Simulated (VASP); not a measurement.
A run of VASP 6.6.1:

The input INCAR:

```
SYSTEM = LiSi16
PREC = Accurate ; ENCUT = 520
EDIFF = 1E-7 ; ISMEAR = 0
SIGMA = 0.05 ; LREAL = Auto
LASPH = .TRUE. ; NELM = 100
ALGO = Normal ; ISIF = 2
LWAVE = .FALSE. ; LCHARG = .FALSE.
GGA = PS ; IBRION = 2
NSW = 80 ; EDIFFG = -0.03
NELECT = 66.0
```

The input KPOINTS:

```
regular mesh
0
G
  2 2 2
  0 0 0
```

Contents of POSCAR:

```
LiSi16
1.0
    0.0000000000      5.4300000000      5.4300000000
    5.4300000000      0.0000000000      5.4300000000
    5.4300000000      5.4300000000      0.0000000000
Si Li
16 1
Direct
    0.0000000000      0.0000000000      0.0000000000
    0.1250000000      0.1250000000      0.1250000000
    0.0000000000      0.0000000000      0.5000000000
    0.1250000000      0.1250000000      0.6250000000
    0.0000000000      0.5000000000      0.0000000000
    0.1250000000      0.6250000000      0.1250000000
    0.0000000000      0.5000000000      0.5000000000
    0.1250000000      0.6250000000      0.6250000000
    0.5000000000      0.0000000000      0.0000000000
    0.6250000000      0.1250000000      0.1250000000
    0.5000000000      0.0000000000      0.5000000000
    0.6250000000      0.1250000000      0.6250000000
    0.5000000000      0.5000000000      0.0000000000
    0.6250000000      0.6250000000      0.1250000000
    0.5000000000      0.5000000000      0.5000000000
    0.6250000000      0.6250000000      0.6250000000
    0.8797664000      0.3721965000      0.3717458000
```

Potentials or basis: VASP PAW PBE potentials, release 64 (Si, Li_sv).

Launch:

```bash
$ cat potpaw_PBE.64/Si/POTCAR potpaw_PBE.64/Li_sv/POTCAR > POTCAR
$ mpirun -np 1 vasp_std > vasp.out
```

Hardware: 1 thread of Oxide Virtual Turin-like Processor (shared host).

Problem. How long does it take, and how much memory?

Solution. It took 21 min on 1 thread of Oxide Virtual Turin-like Processor, on a shared host, peak memory 0.51 GiB. Counts: scf iterations 54, k points 8, ion steps 8.
